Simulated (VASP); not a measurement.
# Cs2AgBiBr6 (Fm-3m) in VASP: notebook

The runs below take Cs2AgBiBr6 through single point, relaxation of cell and atoms, with PBE.

Program: VASP 6.6.1. These are calculated values, not measurements. Logs are shortened: lines on timing, memory, paths and dates and some standing lists are left out, and cuts for length are marked.

## 1. The cell of the first run

Symmetry: Fm-3m, No. 225, cubic system. The conventional cell has a = 11.484 Å, b = 11.484 Å, c = 11.484 Å, α = 90.00°, β = 90.00°, γ = 90.00°. Within 5.3 Å of Cs (site symmetry -43m) lie 12 Br at 4.06 Å and 4 Ag at 4.97 Å and 4 Bi at 4.97 Å. Ag (site symmetry m-3m) has 6 Br at 2.86 Å within 3.8 Å. Within 3.8 Å of Bi (site symmetry m-3m) lie 6 Br at 2.89 Å. Within 3.8 Å of Br (site symmetry 4mm) lie 1 Ag at 2.86 Å and 1 Bi at 2.89 Å.

## 2. Single point, PBE

INCAR

```
PREC = Accurate ; ENCUT = 520
EDIFF = 1E-6 ; ISMEAR = 0
SIGMA = 0.02 ; LREAL = False
LASPH = True ; NELM = 100
ALGO = Normal ; ISIF = 2
LWAVE = False ; LCHARG = False
GGA = PE ; NBANDS = 54
```

KPOINTS

```
regular mesh
0
Gamma
  4 4 4
```

POSCAR

```
Cs2AgBiBr6
1.0
    0.0000000000      5.7420103772      5.7420103772
    5.7420103772      0.0000000000      5.7420103772
    5.7420103772      5.7420103772      0.0000000000
Cs Ag Bi Br
2 1 1 6
Direct
    0.2500000000      0.2500000000      0.2500000000
    0.7500000000      0.7500000000      0.7500000000
    0.5000000000      0.5000000000      0.5000000000
    0.0000000000      0.0000000000      0.0000000000
    0.2513065111      0.7486934889      0.2513065111
    0.2513065111      0.7486934889      0.7486934889
    0.7486934889      0.2513065111      0.7486934889
    0.7486934889      0.2513065111      0.2513065111
    0.2513065111      0.2513065111      0.7486934889
    0.7486934889      0.7486934889      0.2513065111
```

Potentials or basis: VASP PAW PBE potentials, release 64 (Cs_sv, Ag, Bi_d, Br).

Started as:

```
$ cat potpaw_PBE.64/Cs_sv/POTCAR potpaw_PBE.64/Ag/POTCAR potpaw_PBE.64/Bi_d/POTCAR potpaw_PBE.64/Br/POTCAR > POTCAR
$ mpirun -np 1 vasp_std > vasp.out
```

OUTCAR:

```text
PREC = Accurate
   ENCUT = 520
   EDIFF = 1E-6
   ISMEAR = 0
   LREAL = False
   LASPH = True
   NELM = 100
   ISIF = 2
   GGA = PE

 ion  position               nearest neighbor table
   1  0.250  0.250  0.250-
   2  0.750  0.750  0.750-
   3  0.500  0.500  0.500-   5 2.86   6 2.86   7 2.86   8 2.86   9 2.86  10 2.86
   4  0.000  0.000  0.000-   5 2.89   6 2.89   7 2.89   8 2.89   9 2.89  10 2.89
   5  0.251  0.749  0.251-   3 2.86   4 2.89
   6  0.251  0.749  0.749-   3 2.86   4 2.89
   7  0.749  0.251  0.749-   3 2.86   4 2.89
   8  0.749  0.251  0.251-   3 2.86   4 2.89
   9  0.251  0.251  0.749-   3 2.86   4 2.89
  10  0.749  0.749  0.251-   3 2.86   4 2.89

  LATTYP: Found a face centered cubic cell.
 ALAT       =    11.4840207544

  Lattice vectors:

 A1 = (   0.0000000000,   5.7420103772,   5.7420103772)
 A2 = (   5.7420103772,   0.0000000000,   5.7420103772)
 A3 = (   5.7420103772,   5.7420103772,   0.0000000000)

Analysis of symmetry for initial positions (statically):
=====================================================================
 Subroutine PRICEL returns:
 Original cell was already a primitive cell.

 Routine SETGRP: Setting up the symmetry group for a
 face centered cubic supercell.

 Subroutine GETGRP returns: Found 48 space group operations
 (whereof 48 operations were pure point group operations)
 out of a pool of 48 trial point group operations.

The static configuration has the point symmetry O_h .

Analysis of symmetry for dynamics (positions and initial velocities):
=====================================================================
 Subroutine PRICEL returns:
 Original cell was already a primitive cell.

 Routine SETGRP: Setting up the symmetry group for a
 face centered cubic supercell.

 Subroutine GETGRP returns: Found 48 space group operations
 (whereof 48 operations were pure point group operations)
 out of a pool of 48 trial point group operations.

The dynamic configuration has the point symmetry O_h .

 Subroutine INISYM returns: Found 48 space group operations
 (whereof 48 operations are pure point group operations),
 and found     1 'primitive' translations

----------------------------------------------------------------------------------------

                                     Primitive cell

  volume of cell :     378.6360

  direct lattice vectors                    reciprocal lattice vectors
     0.000000000  5.742010377  5.742010377    -0.087077516  0.087077516  0.087077516
     5.742010377  0.000000000  5.742010377     0.087077516 -0.087077516  0.087077516
     5.742010377  5.742010377  0.000000000     0.087077516  0.087077516 -0.087077516

  length of vectors
     8.120428951  8.120428951  8.120428951     0.150822682  0.150822682  0.150822682

  position of ions in fractional coordinates (direct lattice)
     0.250000000  0.250000000  0.250000000
     0.750000000  0.750000000  0.750000000
     0.500000000  0.500000000  0.500000000
     0.000000000  0.000000000  0.000000000
     0.251306511  0.748693489  0.251306511
     0.251306511  0.748693489  0.748693489
     0.748693489  0.251306511  0.748693489
     0.748693489  0.251306511  0.251306511
     0.251306511  0.251306511  0.748693489
     0.748693489  0.748693489  0.251306511

  ion indices of the primitive-cell ions
   primitive index   ion index
                 1           1
                 2           2
                 3           3
                 4           4
                 5           5
                 6           6
                 7           7
                 8           8
                 9           9
                10          10

----------------------------------------------------------------------------------------

 KPOINTS: regular mesh

Automatic generation of k-mesh.
 Grid dimensions read from file:
 generate k-points for:    4    4    4

 Generating k-lattice:

  Cartesian coordinates                     Fractional coordinates (reciprocal lattice)
    -0.021769379  0.021769379  0.021769379     0.250000000  0.000000000  0.000000000
     0.021769379 -0.021769379  0.021769379     0.000000000  0.250000000  0.000000000
     0.021769379  0.021769379 -0.021769379     0.000000000  0.000000000  0.250000000

  Length of vectors
     0.037705670  0.037705670  0.037705670

  Shift w.r.t. Gamma in fractional coordinates (k-lattice)
     0.000000000  0.000000000  0.000000000

 Subroutine IBZKPT returns following result:
 ===========================================

 Found      8 irreducible k-points:

 Following reciprocal coordinates:
            Coordinates               Weight
  0.000000  0.000000  0.000000      1.000000
  0.250000  0.000000  0.000000      8.000000
  0.500000  0.000000  0.000000      4.000000
  0.250000  0.250000  0.000000      6.000000
  0.500000  0.250000  0.000000     24.000000
 -0.250000  0.250000  0.000000     12.000000
  0.500000  0.500000  0.000000      3.000000
 -0.250000  0.500000  0.250000      6.000000
   k-points           NKPTS =      8   k-points in BZ     NKDIM =      8   number of bands    NBANDS=     54
   number of dos      NEDOS =    301   number of ions     NIONS =     10
   total plane-waves  NPLWV = 216000
   dimension x,y,z NGX =    60 NGY =   60 NGZ =   60
   dimension x,y,z NGXF=   120 NGYF=  120 NGZF=  120
   ions per type =               2   1   1   6
   NGX,Y,Z   is equivalent  to a cutoff of  12.28, 12.28, 12.28 a.u.
   NGXF,Y,Z  is equivalent  to a cutoff of  24.57, 24.57, 24.57 a.u.
 SYSTEM =  unknown system
   PREC   = accura    normal or accurate (medium, high low for compatibility)
   ISTART =      0    job   : 0-new  1-cont  2-samecut
   ICHARG =      2    charge: 1-file 2-atom 10-const
   ISPIN  =      1    spin polarized calculation?
   LNONCOLLINEAR =      F non collinear calculations
   LSORBIT =      F    spin-orbit coupling
   LASPH  =      T    aspherical Exc in radial PAW
   ENCUT  =  520.0 eV  38.22 Ry    6.18 a.u.  15.10 15.10 15.10*2*pi/ulx,y,z
   NELM   =    100;   NELMIN=  2; NELMDL= -5     # of ELM steps
   EDIFF  = 0.1E-05   stopping-criterion for ELM
   LREAL  =      F    real-space projection
   EDIFFG = 0.1E-04   stopping-criterion for IOM
   NSW    =      0    number of steps for IOM
   IBRION =     -1    ionic relax: 0-MD 1-quasi-New 2-CG
   NFREE  =      0    steps in history (QN), initial steepest desc. (CG)
   ISIF   =      2    stress and relaxation
   ISYM   =      2    0-nonsym 1-usesym 2-fastsym
   POTIM  = 0.5000    time-step for ionic-motion
   TEBEG  =    0.0;   TEEND  =   0.0 temperature during run
   PSTRESS=    0.0 pullay stress
   NELECT =      86.0000    total number of electrons
   NUPDOWN=      -1.0000    fix difference up-down
   EMIN   =  10.00;   EMAX   =-10.00  energy-range for DOS
   EFERMI =   0.00;   METHOD = LEGACY
   ISMEAR =     0;   SIGMA  =   0.02  broadening in eV -4-tet -1-fermi 0-gaus
   EFERMI_NEDOS =   21; number of points for ismear=-14 and -15
   IALGO  =     38    algorithm
   IMIX   =      4    mixing-type and parameters
     AMIX     =   0.40;   BMIX     =  1.00
     AMIX_MAG =   1.60;   BMIX_MAG =  1.00
  volume/ion in A,a.u.               =      37.86       255.52
  Fermi-wavevector in a.u.,A,eV,Ry     =   0.998850  1.887553 13.574555  0.997702
  Thomas-Fermi vector in A             =   2.131101
   LORBIT       =      0    0 simple, 1 ext, 2 COOP (PROOUT), +10 PAW based schemes
   GGA     = PE    functional components
   LHFCALC =     F    Hartree Fock is set to
   AEXX    =    0.0000 exact exchange contribution
   IVDW    =     0    specifies the selected vdW correction
   LEPSILON=     F    determine dielectric tensor
   LRPA    =     F    only Hartree local field effects (RPA)
 non-spin polarized calculation
 Gauss-broadening in eV      SIGMA  =   0.02
  energy-cutoff  :      520.00
  volume of cell :      378.64
 maximum number of plane-waves:     10204
   NGX = 31   NGY = 31   NGZ = 31

 number of electron      85.9999991 magnetization

 Free energy of the ion-electron system (eV)
  ---------------------------------------------------
  ext. energy  EPLUGINS =         0.00000000
  ---------------------------------------------------
  free energy    TOTEN  =       -29.61640079 eV

  energy without entropy =      -29.61640079  energy(sigma->0) =      -29.61640079

 E-fermi :   0.8936     XC(G=0):  -7.8757

 val. band max:        0.7596563775   @ k =   0.5000   0.5000   0.0000
 cond. band min:       2.0906595079   @ k =   0.5000   0.0000   0.0000
 fundamental gap:      1.3310031304
 Fermi energy:         0.8935566557

 k-point     1 :       0.0000    0.0000    0.0000
  band No.  band energies     occupation
      1     -22.2510      2.00000
      2     -22.2510      2.00000
      3     -22.2281      2.00000
      4     -22.2281      2.00000
      5     -22.2281      2.00000
      6     -19.8696      2.00000
[... 46 lines left out ...]
     53       6.4190      0.00000
     54       6.4193      0.00000

 k-point     2 :       0.2500    0.0000    0.0000
  band No.  band energies     occupation
      1     -22.2510      2.00000
      2     -22.2510      2.00000
      3     -22.2282      2.00000
      4     -22.2281      2.00000
      5     -22.2281      2.00000
      6     -19.8689      2.00000
[... 46 lines left out ...]
     53       6.6491      0.00000
     54       6.6963      0.00000
[... 283 lines left out ...]
     53       7.2095      0.00000
     54       7.4374      0.00000

 k-point     8 :      -0.2500    0.5000    0.2500
  band No.  band energies     occupation
      1     -22.2510      2.00000
      2     -22.2510      2.00000
      3     -22.2282      2.00000
      4     -22.2282      2.00000
      5     -22.2282      2.00000
      6     -19.8672      2.00000
[... 46 lines left out ...]
     53       6.9495      0.00000
     54       7.2861      0.00000

------------------------ aborting loop because EDIFF is reached ----------------------------------------

  FORCE on cell =-STRESS in cart. coord.  units (eV):
  Direction    XX          YY          ZZ          XY          YZ          ZX
  --------------------------------------------------------------------------------------
  -------------------------------------------------------------------------------------
  Total       -0.0907980     -0.0907980     -0.0907980     -0.0000000     -0.0000000      0.0000000
  in kB       -0.3842069     -0.3842069     -0.3842069     -0.0000000     -0.0000000      0.0000000
  external PRESSURE =      -0.3842069 kB  Pullay stress =       0.0000000 kB

 VOLUME and BASIS-vectors are now :
 -----------------------------------------------------------------------------
  energy-cutoff  :      520.00
  volume of cell :      378.64
      direct lattice vectors                 reciprocal lattice vectors
     0.000000000  5.742010377  5.742010377    -0.087077516  0.087077516  0.087077516
     5.742010377  0.000000000  5.742010377     0.087077516 -0.087077516  0.087077516
     5.742010377  5.742010377  0.000000000     0.087077516  0.087077516 -0.087077516

 POSITION                                       TOTAL-FORCE (eV/Angst)
 -----------------------------------------------------------------------------------
      2.87101      2.87101      2.87101         0.000000     -0.000000     -0.000000
      8.61302      8.61302      8.61302         0.000000      0.000000      0.000000
      5.74201      5.74201      5.74201        -0.000000     -0.000000      0.000000
      0.00000      0.00000      0.00000        -0.000000     -0.000000      0.000000
      5.74201      2.88601      5.74201        -0.000000      0.002522      0.000000
      8.59801      5.74201      5.74201        -0.002522     -0.000000      0.000000
      5.74201      8.59801      5.74201        -0.000000     -0.002522      0.000000
      2.88601      5.74201      5.74201         0.002522     -0.000000      0.000000
      5.74201      5.74201      2.88601        -0.000000     -0.000000      0.002522
      5.74201      5.74201      8.59801        -0.000000     -0.000000     -0.002522
 -----------------------------------------------------------------------------------
    total drift:                                0.000000      0.000000      0.000000

  FREE ENERGIE OF THE ION-ELECTRON SYSTEM (eV)
  ---------------------------------------------------
  free  energy   TOTEN  =       -29.6164007895 eV

  energy  without entropy=      -29.6164007895  energy(sigma->0) =      -29.61640079
```

It took 2.3 min on 1 thread of Intel Xeon 6975P-C (Granite Rapids), shared host; peak memory 0.58 GiB.

What came out:

```
Free energy            : -29.6164 eV
Pressure               : 0.0 GPa
Band gap on the k mesh : 1.33 eV (least direct gap 2.38 eV)
```

Forces on the atoms (eV/Å):
```
Cs   0.000  0.000  0.000
Cs   0.000  0.000  0.000
Ag   0.000  0.000  0.000
Bi   0.000  0.000  0.000
Br   0.000  0.003  0.000
Br  -0.003  0.000  0.000
Br   0.000 -0.003  0.000
Br   0.003  0.000  0.000
Br   0.000  0.000  0.003
Br   0.000  0.000 -0.003
```

Levels at points of the mesh, in eV from the valence-band top:
```csv
k point,band 41,band 42,band 43,band 44,band 45,band 46
"(0.00, 0.00, 0.00)",-0.98,-0.55,-0.55,2.34,2.34,2.34
"(0.50, 0.00, 0.00)",-1.25,-1.05,-1.05,1.33,3.54,3.54
"(0.50, 0.50, 0.00)",-0.99,-0.56,0.00,2.77,2.77,3.08
```

Caveat: spin-orbit coupling is left out, which moves the levels of the heavy elements. A k mesh can miss the band edges.

[end of part 1 of 2]
